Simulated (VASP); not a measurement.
# Cr (Fm-3m) in VASP: notebook

The runs below take Cr through single point, relaxation of cell and atoms, with PBEsol.

Program: VASP 6.6.1. These are calculated values, not measurements. Logs are shortened: lines on timing, memory, paths and dates and some standing lists are left out, and cuts for length are marked.

### 1 The cell of the first run

It takes space group Fm-3m (No. 225, cubic). Conventional cell: a = 3.585 Å, b = 3.585 Å, c = 3.585 Å, α = 90.00°, β = 90.00°, γ = 90.00°. Within 3.3 Å of Cr (site symmetry m-3m) lie 12 Cr at 2.53 Å.

### 2 Single point, PBEsol

INCAR

```
PREC = Accurate ; ENCUT = 520
EDIFF = 1E-7 ; ISMEAR = 0
SIGMA = 0.1 ; LREAL = F
LASPH = T ; NELM = 80
ALGO = Fast ; ISIF = 2
LWAVE = F ; LCHARG = F
GGA = PS ; NBANDS = 12
```

KPOINTS

```
Automatic mesh
0
Gamma
  8 8 8
```

POSCAR

```
Cr
1.0
    0.0000000000      1.7923094933      1.7923094933
    1.7923094933      0.0000000000      1.7923094933
    1.7923094933      1.7923094933      0.0000000000
Cr
1
Direct
    0.0000000000      0.0000000000      0.0000000000
```

Potentials or basis: VASP PAW PBE potentials, release 64 (Cr_pv).

Command:

```sh
> cat potpaw_PBE.64/Cr_pv/POTCAR > POTCAR
> mpirun -np 1 vasp_std > vasp.out
```

OUTCAR:

```text
PREC = Accurate
   ENCUT = 520
   EDIFF = 1E-7
   ISMEAR = 0
   LREAL = F
   LASPH = T
   NELM = 80
   ISIF = 2
   GGA = PS

 ion  position               nearest neighbor table
   1  0.000  0.000  0.000-

  LATTYP: Found a face centered cubic cell.
 ALAT       =     3.5846189866

  Lattice vectors:

 A1 = (   0.0000000000,   1.7923094933,   1.7923094933)
 A2 = (   1.7923094933,   0.0000000000,   1.7923094933)
 A3 = (   1.7923094933,   1.7923094933,   0.0000000000)

Analysis of symmetry for initial positions (statically):
=====================================================================
 Subroutine PRICEL returns:
 Original cell was already a primitive cell.

 Routine SETGRP: Setting up the symmetry group for a
 face centered cubic supercell.

 Subroutine GETGRP returns: Found 48 space group operations
 (whereof 48 operations were pure point group operations)
 out of a pool of 48 trial point group operations.

The static configuration has the point symmetry O_h .

Analysis of symmetry for dynamics (positions and initial velocities):
=====================================================================
 Subroutine PRICEL returns:
 Original cell was already a primitive cell.

 Routine SETGRP: Setting up the symmetry group for a
 face centered cubic supercell.

 Subroutine GETGRP returns: Found 48 space group operations
 (whereof 48 operations were pure point group operations)
 out of a pool of 48 trial point group operations.

The dynamic configuration has the point symmetry O_h .

 Subroutine INISYM returns: Found 48 space group operations
 (whereof 48 operations are pure point group operations),
 and found     1 'primitive' translations

----------------------------------------------------------------------------------------

                                     Primitive cell

  volume of cell :      11.5151

  direct lattice vectors                    reciprocal lattice vectors
     0.000000000  1.792309493  1.792309493    -0.278969677  0.278969677  0.278969677
     1.792309493  0.000000000  1.792309493     0.278969677 -0.278969677  0.278969677
     1.792309493  1.792309493  0.000000000     0.278969677  0.278969677 -0.278969677

  length of vectors
     2.534708393  2.534708393  2.534708393     0.483189654  0.483189654  0.483189654

  position of ions in fractional coordinates (direct lattice)
     0.000000000  0.000000000  0.000000000

  ion indices of the primitive-cell ions
   primitive index   ion index
                 1           1

----------------------------------------------------------------------------------------

 KPOINTS: Automatic mesh

Automatic generation of k-mesh.
 Grid dimensions read from file:
 generate k-points for:    8    8    8

 Generating k-lattice:

  Cartesian coordinates                     Fractional coordinates (reciprocal lattice)
    -0.034871210  0.034871210  0.034871210     0.125000000  0.000000000  0.000000000
     0.034871210 -0.034871210  0.034871210     0.000000000  0.125000000  0.000000000
     0.034871210  0.034871210 -0.034871210     0.000000000  0.000000000  0.125000000

  Length of vectors
     0.060398707  0.060398707  0.060398707

  Shift w.r.t. Gamma in fractional coordinates (k-lattice)
     0.000000000  0.000000000  0.000000000

 Subroutine IBZKPT returns following result:
 ===========================================

 Found     29 irreducible k-points:

 Following reciprocal coordinates:
            Coordinates               Weight
  0.000000  0.000000  0.000000      1.000000
  0.125000  0.000000  0.000000      8.000000
  0.250000  0.000000  0.000000      8.000000
  0.375000  0.000000  0.000000      8.000000
  0.500000  0.000000  0.000000      4.000000
  0.125000  0.125000  0.000000      6.000000
[... 16 lines left out ...]
  0.500000  0.250000  0.125000     48.000000
 -0.375000  0.250000  0.125000     24.000000
 [... further k-points ...]
   k-points           NKPTS =     29   k-points in BZ     NKDIM =     29   number of bands    NBANDS=     12
   number of dos      NEDOS =    301   number of ions     NIONS =      1
   total plane-waves  NPLWV =   8000
   dimension x,y,z NGX =    20 NGY =   20 NGZ =   20
   dimension x,y,z NGXF=    40 NGYF=   40 NGZF=   40
   ions per type =               1
   NGX,Y,Z   is equivalent  to a cutoff of  13.12, 13.12, 13.12 a.u.
   NGXF,Y,Z  is equivalent  to a cutoff of  26.24, 26.24, 26.24 a.u.
 SYSTEM =  unknown system
   PREC   = accura    normal or accurate (medium, high low for compatibility)
   ISTART =      0    job   : 0-new  1-cont  2-samecut
   ICHARG =      2    charge: 1-file 2-atom 10-const
   ISPIN  =      1    spin polarized calculation?
   LNONCOLLINEAR =      F non collinear calculations
   LSORBIT =      F    spin-orbit coupling
   LASPH  =      T    aspherical Exc in radial PAW
   ENCUT  =  520.0 eV  38.22 Ry    6.18 a.u.   4.71  4.71  4.71*2*pi/ulx,y,z
   NELM   =     80;   NELMIN=  2; NELMDL= -5     # of ELM steps
   EDIFF  = 0.1E-06   stopping-criterion for ELM
   LREAL  =      F    real-space projection
   EDIFFG = 0.1E-05   stopping-criterion for IOM
   NSW    =      0    number of steps for IOM
   IBRION =     -1    ionic relax: 0-MD 1-quasi-New 2-CG
   NFREE  =      0    steps in history (QN), initial steepest desc. (CG)
   ISIF   =      2    stress and relaxation
   ISYM   =      2    0-nonsym 1-usesym 2-fastsym
   POTIM  = 0.5000    time-step for ionic-motion
   TEBEG  =    0.0;   TEEND  =   0.0 temperature during run
   PSTRESS=    0.0 pullay stress
   NELECT =      12.0000    total number of electrons
   NUPDOWN=      -1.0000    fix difference up-down
   EMIN   =  10.00;   EMAX   =-10.00  energy-range for DOS
   EFERMI =   0.00;   METHOD = LEGACY
   ISMEAR =     0;   SIGMA  =   0.10  broadening in eV -4-tet -1-fermi 0-gaus
   EFERMI_NEDOS =   21; number of points for ismear=-14 and -15
   IALGO  =     68    algorithm
   IMIX   =      4    mixing-type and parameters
     AMIX     =   0.40;   BMIX     =  1.00
     AMIX_MAG =   1.60;   BMIX_MAG =  1.00
  volume/ion in A,a.u.               =      11.52        77.71
  Fermi-wavevector in a.u.,A,eV,Ry     =   1.659761  3.136494 37.481422  2.754807
  Thomas-Fermi vector in A             =   2.747114
   LORBIT       =      0    0 simple, 1 ext, 2 COOP (PROOUT), +10 PAW based schemes
   GGA     = PS    functional components
   LHFCALC =     F    Hartree Fock is set to
   AEXX    =    0.0000 exact exchange contribution
   IVDW    =     0    specifies the selected vdW correction
   LEPSILON=     F    determine dielectric tensor
   LRPA    =     F    only Hartree local field effects (RPA)
 non-spin polarized calculation
 RMM-DIIS sequential band-by-band and
 Gauss-broadening in eV      SIGMA  =   0.10
  energy-cutoff  :      520.00
  volume of cell :       11.52
 maximum number of plane-waves:       331
   NGX =  9   NGY =  9   NGZ =  9

 number of electron      12.0000006 magnetization

 Free energy of the ion-electron system (eV)
  ---------------------------------------------------
  ext. energy  EPLUGINS =         0.00000000
  ---------------------------------------------------
  free energy    TOTEN  =        -9.83221602 eV

  energy without entropy =       -9.82136489  energy(sigma->0) =       -9.82679045

 E-fermi :  10.4893     XC(G=0): -13.8453

 val. band max:       10.4792511778   @ k =   0.1250   0.1250   0.0000
 cond. band min:      10.6168037595   @ k =   0.3750   0.1250   0.0000
 fundamental gap:      0.1375525817
 Fermi energy:        10.4892506107

 k-point     1 :       0.0000    0.0000    0.0000
  band No.  band energies     occupation
      1     -31.6212      2.00000
      2     -31.6212      2.00000
      3     -31.6212      2.00000
      4       2.9792      2.00000
      5      10.1133      2.00000
      6      10.1133      2.00000
      7      10.1133      2.00000
      8      11.9232      0.00000
      9      11.9232      0.00000
     10      18.0452      0.00000
     11      30.6183      0.00000
     12      36.3775      0.00000

 k-point     2 :       0.1250    0.0000    0.0000
  band No.  band energies     occupation
      1     -31.7637      2.00000
      2     -31.6390      2.00000
      3     -31.6390      2.00000
      4       3.6154      2.00000
      5       9.8290      2.00000
      6      10.3039      1.99125
      7      10.3039      1.99125
      8      11.8319      0.00000
      9      11.8319      0.00000
     10      18.0450      0.00000
     11      30.6054      0.00000
     12      32.9209      0.00000

 k-point     3 :       0.2500    0.0000    0.0000
  band No.  band energies     occupation
      1     -32.1003      2.00000
      2     -31.6816      2.00000
      3     -31.6816      2.00000
      4       5.1929      2.00000
      5       9.4478      2.00000
      6      10.4088      1.74451
      7      10.4088      1.74450
      8      12.0536      0.00000
      9      12.0536      0.00000
     10      18.0448      0.00000
     11      26.9366      0.00000
     12      31.4158      0.00000
[... 286 lines left out ...]
 k-point    23 :       0.5000    0.2500    0.1250
  band No.  band energies     occupation
      1     -32.3531      2.00000
      2     -31.9543      2.00000
      3     -31.7901      2.00000
      4       7.4807      2.00000
      5       8.7191      2.00000
      6       9.4317      2.00000
      7      11.1806      0.00000
      8      12.6025      0.00000
      9      14.9577      0.00000
     10      18.0442      0.00000
     11      23.1667      0.00000
     12      27.4500      0.00000

 k-point    24 :      -0.3750    0.2500    0.1250
  band No.  band energies     occupation
      1     -32.4272      2.00000
      2     -31.9866      2.00000
      3     -31.8185      2.00000
      4       7.7066      2.00000
      5       8.5739      2.00000
      6       9.8086      2.00000
      7      10.9635      0.00000
      8      13.0555      0.00000
      9      16.6622      0.00000
     10      18.0418      0.00000
     11      20.2525      0.00000
     12      27.5962      0.00000

 [... further k-points ...]
[... 5 lines left out ...]
  --------------------------------------------------------------------------------------
  -------------------------------------------------------------------------------------
  Total       -0.0368290     -0.0368290     -0.0368290      0.0000000      0.0000000      0.0000000
  in kB       -5.1242701     -5.1242701     -5.1242701      0.0000000      0.0000000      0.0000000
  external PRESSURE =      -5.1242701 kB  Pullay stress =       0.0000000 kB

 VOLUME and BASIS-vectors are now :
 -----------------------------------------------------------------------------
  energy-cutoff  :      520.00
  volume of cell :       11.52
      direct lattice vectors                 reciprocal lattice vectors
     0.000000000  1.792309493  1.792309493    -0.278969677  0.278969677  0.278969677
     1.792309493  0.000000000  1.792309493     0.278969677 -0.278969677  0.278969677
     1.792309493  1.792309493  0.000000000     0.278969677  0.278969677 -0.278969677

 POSITION                                       TOTAL-FORCE (eV/Angst)
 -----------------------------------------------------------------------------------
      0.00000      0.00000      0.00000         0.000000     -0.000000     -0.000000
 -----------------------------------------------------------------------------------
    total drift:                                0.000000      0.000000      0.000000

  FREE ENERGIE OF THE ION-ELECTRON SYSTEM (eV)
  ---------------------------------------------------
  free  energy   TOTEN  =        -9.8322160155 eV

  energy  without entropy=       -9.8213648922  energy(sigma->0) =       -9.82679045
```

It took 3.8 s on 1 thread of Intel Xeon Platinum 8559C (Emerald Rapids), shared host; peak memory 0.12 GiB.

Results:

```yaml
Free_energy: -9.8322 eV
Pressure: -0.5 GPa
Band_gap_on_the_k_mesh: zero (band 6 reaches 13.15 eV, above the bottom of band 7 at 10.11 eV)
```

Caveat: the k points lie up to 0.38 Å⁻¹ apart; the PAW data sets were made with another functional, which shifts forces and pressure a little; the run has no spin polarisation.

### 3 Relaxation of cell and atoms, PBEsol

This run uses another cell than the first one, of 12.46 Å³/atom, 1.082 times its volume.

INCAR

```
SYSTEM = Cr
  PREC = Accurate
  ENCUT = 600
  EDIFF = 1E-6
  ISMEAR = 0
  SIGMA = 0.1
  LREAL = .False.
  LASPH = .True.
  NELM = 100
  ALGO = Fast
  ISIF = 3
  LWAVE = .False.
  LCHARG = .False.
  GGA = PS
  IBRION = 2
  NSW = 90
  EDIFFG = -0.04
```

KPOINTS

```
Automatic mesh
0
Gamma
  8 8 8
  0 0 0
```

POSCAR

```
Cr
1.0
    0.0000000000      1.8400000000      1.8400000000
    1.8400000000      0.0000000000      1.8400000000
    1.8400000000      1.8400000000      0.0000000000
Cr
1
Direct
    0.0000000000      0.0000000000      0.0000000000
```

Potentials or basis: VASP PAW PBE potentials, release 64 (Cr_pv).

Command:

```sh
> cat potpaw_PBE.64/Cr_pv/POTCAR > POTCAR
> mpirun -np 1 vasp_std > vasp.out
```

It took 12 s on 1 thread of Intel Xeon Platinum 8559C (Emerald Rapids), shared host; peak memory 0.14 GiB.

The run converged. Its results:

| Quantity | Value |
| --- | --- |
| Free energy | -9.8331 eV |
| Relaxed volume | 11.50 Å³/atom |
| Relaxed cell | a = 2.534 Å, b = 2.534 Å, c = 2.534 Å, α = 60.00°, β = 60.00°, γ = 60.00° |
| Space group after relaxing (to 0.05 Å) | Fm-3m (No. 225) |
| Energy gained by relaxing | 58.4 meV/atom |
| Ionic steps | 4 |
| Pressure after relaxing | -0.4 GPa |
| Band gap on the k mesh | zero (band 6 reaches 13.17 eV, above the bottom of band 7 at 10.13 eV) |

Step by step:
| step | energy change (eV) | largest force (eV/Å) | pressure (GPa) | volume (Å³) |
| --- | --- | --- | --- | --- |
| 1 | 0.0000 | 0.0000 | -18.00 | 12.46 |
| 2 | 0.1101 | 0.0000 | 43.20 | 10.10 |
| 3 | -0.0583 | 0.0000 | -0.63 | 11.52 |
| 4 | -0.0584 | 0.0000 | -0.43 | 11.50 |

Final structure:
```
CELL_PARAMETERS angstrom
0.00000 1.79152 1.79152
1.79152 0.00000 1.79152
1.79152 1.79152 0.00000
ATOMIC_POSITIONS crystal
Cr 0.00000 0.00000 0.00000
```

Levels at points of the mesh, in eV from the Fermi level:
```tsv
k point	band 4	band 5	band 6	band 7	band 8	band 9
(0.00, 0.00, 0.00)	-7.51	-0.38	-0.38	-0.38	1.44	1.44
(0.50, 0.00, 0.00)	-3.95	-0.52	-0.52	1.01	2.72	2.72
(0.50, 0.50, 0.00)	-4.22	-3.34	2.67	3.06	3.06	3.97
```

Caveat: the k points lie up to 0.38 Å⁻¹ apart in the final cell; the PAW data sets were made with another functional, which shifts forces and pressure a little; the run has no spin polarisation. Spin polarisation is off, so any magnetic state and its effect on volume and gap are missing.

### 4 Single point, PBEsol, collinear spin, ferromagnetic start

This run uses another cell than the first one, of 12.46 Å³/atom, 1.082 times its volume.

INCAR

```
  PREC = Accurate
  ENCUT = 520
  EDIFF = 1E-6
  ISMEAR = 0
  SIGMA = 0.1
  LREAL = F
  LASPH = T
  NELM = 150
  ALGO = Fast
  ISIF = 2
  LWAVE = F
  LCHARG = F
  ISPIN = 2
  MAGMOM = 3
  LORBIT = 11
  LMAXMIX = 4
  GGA = PS
  NBANDS = 16
```

KPOINTS

```
regular mesh
0
Gamma
  8 8 8
```

POSCAR is that of step 3.

Command:

```sh
> cat potpaw_PBE.64/Cr_pv/POTCAR > POTCAR
> mpirun -np 1 vasp_std > vasp.out
```

Run time: 11 s. Hardware: 1 thread of Intel Xeon Platinum 8559C (Emerald Rapids), shared host; peak memory 0.13 GiB.

Results (log left out):

```yaml
Free_energy: -9.7748 eV
Pressure: -17.9 GPa
Band_gap_on_the_k_mesh: zero (filled and empty bands overlap)
Net_moment: 0.00 μB per cell
Valence_electrons_inside_the_program's_atomic_spheres: Cr 10.90
```

Levels at points of the mesh, in eV from the Fermi level:
Spin up:
| k point | band 3 | band 4 | band 5 | band 6 | band 7 | band 8 | band 9 | band 10 |
| --- | --- | --- | --- | --- | --- | --- | --- | --- |
| (0.00, 0.00, 0.00) | -42.26 | -7.26 | -0.33 | -0.33 | -0.33 | 1.28 | 1.28 | 7.46 |
| (0.50, 0.00, 0.00) | -42.36 | -3.65 | -0.46 | -0.46 | 0.83 | 2.42 | 2.42 | 7.46 |
| (0.50, 0.50, 0.00) | -42.52 | -3.80 | -2.99 | 2.37 | 2.72 | 2.72 | 3.57 | 7.46 |
Spin down:
| k point | band 3 | band 4 | band 5 | band 6 | band 7 | band 8 | band 9 | band 10 |
| --- | --- | --- | --- | --- | --- | --- | --- | --- |
| (0.00, 0.00, 0.00) | -42.26 | -7.26 | -0.33 | -0.33 | -0.33 | 1.28 | 1.28 | 7.46 |
| (0.50, 0.00, 0.00) | -42.36 | -3.65 | -0.46 | -0.46 | 0.83 | 2.42 | 2.42 | 7.46 |
| (0.50, 0.50, 0.00) | -42.52 | -3.80 | -2.99 | 2.37 | 2.72 | 2.72 | 3.57 | 7.46 |

Caveat: the k points lie up to 0.37 Å⁻¹ apart; the starting moments collapsed, and a magnetic state may lie lower; the PAW data sets were made with another functional, which shifts forces and pressure a little.

(Continued in part 2 of 2.)
